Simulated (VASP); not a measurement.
Runs of VASP 6.6.1 on Tl3Zn. The structure is that of space group Fm-3m (No. 225), or close to it. The cells are those of the table. 

```csv
task,cell,cutoff (eV),gap on the mesh (eV),pressure (GPa)
relaxation of cell and atoms,"relaxed to -2 GPa from a = 5.418 Å, angles 60.0°, 4 atoms",600,none,-2.0
relaxation of cell and atoms,"relaxed to 10 GPa from a = 5.418 Å, angles 60.0°, 4 atoms",600,none,10.0
single point,"a = 5.012 Å, angles 60.0°, 4 atoms",520,none,5.3
single point,"a = 5.090 Å, angles 60.0°, 4 atoms",520,none,(a)
single point,"a = 4.914 Å, angles 60.0°, 4 atoms",520,none,10.4
```

Alike in all rows: level LDA; potentials or basis VASP PAW LDA potentials, release 64 (Zn, Tl_d); no spin polarisation; k mesh 4 × 4 × 4; smearing methfessel-paxton 0.3 eV.

Question: Estimate the missing entries.

Answer: (a) 2.2.

Caveats: some runs use coarse meshes; spin-orbit coupling is left out, which moves the levels of the heavy elements; the cell is relaxed towards a set pressure, so the run minimises the enthalpy, not the energy (at least some runs).

A k mesh can miss the band edges, and the runs leave out spin-orbit coupling on Tl.

A gap of «none» marks levels without a gap at the run's occupations.

Wall times with 4 atoms in the input: LDA single point (3 runs), 19 to 30 s each; LDA cell relaxation (2 runs), 44 s to 2 min each. They ran on one MPI rank of AMD EPYC 7R32 (Zen 2) or Intel Xeon 8481C. Launch command: `mpirun -np 1 vasp_std > vasp.out`. The times give a sense of scale, and aren't a controlled comparison. The hosts were shared with other jobs.
